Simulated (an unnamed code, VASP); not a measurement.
Two plane-wave programs on BiO4

```xyz
5
Lattice="-2.1622 2.1622 3.1329 2.1622 -2.1622 3.1329 2.1622 2.1622 -3.1329" Properties=species:S:1:pos:R:3 pbc="T T T"
Bi    0.0000    0.0000    0.0000
O     2.1622    0.0000    1.5665
O     0.0000    2.1622    1.5665
O     0.0000    0.0000    2.5264
O     0.0000    0.0000    3.7394
```

Change from the starting cell: species swapped into the CaGa4 type (I4/mmm, No. 139).

Alike in both runs: functional PBE; k mesh 12 × 12 × 12; occupations gaussian, width 0.1 eV; no spin polarisation.

The unnamed code relaxed the structure, and its values are those at the end. VASP's run is a single point on that final structure, the one shown.

```csv
,VASP,unnamed code
version,VASP 6.6.1,unnamed code
potentials or method,"VASP PAW PBE potentials, release 64 (Bi_d, O)","scalar-relativistic, plane waves, PAW"
plane-wave cutoff (eV),520,420
valence electrons in the cell,39,39
```

The unnamed code gave:

```
gap on the k mesh at the Fermi level (eV) : none
pressure (GPa)                            : 0.0
rms of the force components (eV/Å)        : 0.000
```

**Question.** Estimate VASP's values.

**Answer.** gap on the k mesh at the Fermi level (eV): none; pressure (GPa): 1.1; rms of the force components (eV/Å): 0.449.

A gap of «none» marks a metal or a gap that the smearing closes.

Spin-orbit coupling is off throughout. Noted on VASP's run: the standard files for N, O and F lose accuracy on very short bonds.

Time and hardware:

|  | unnamed code | VASP |
| --- | --- | --- |
| wall time | 165 s | not given |
| run on | 1 thread | 1 core |
| processor | Intel Xeon at 2.5 GHz (Skylake/Cascade Lake) | Intel Xeon 6975P-C (Granite Rapids) |
| launch command | `dft run input.yaml --threads 1 --pin off --max-ram 2560MiB --backend cpu --events-out ev --progress --plain --runs-dir out` | `mpirun -np 1 vasp_std > vasp.out` |

Each run was timed once on a shared host, so it is rough. The unnamed code's time covers its whole relaxation, of 6 steps. The unnamed code was a development build.
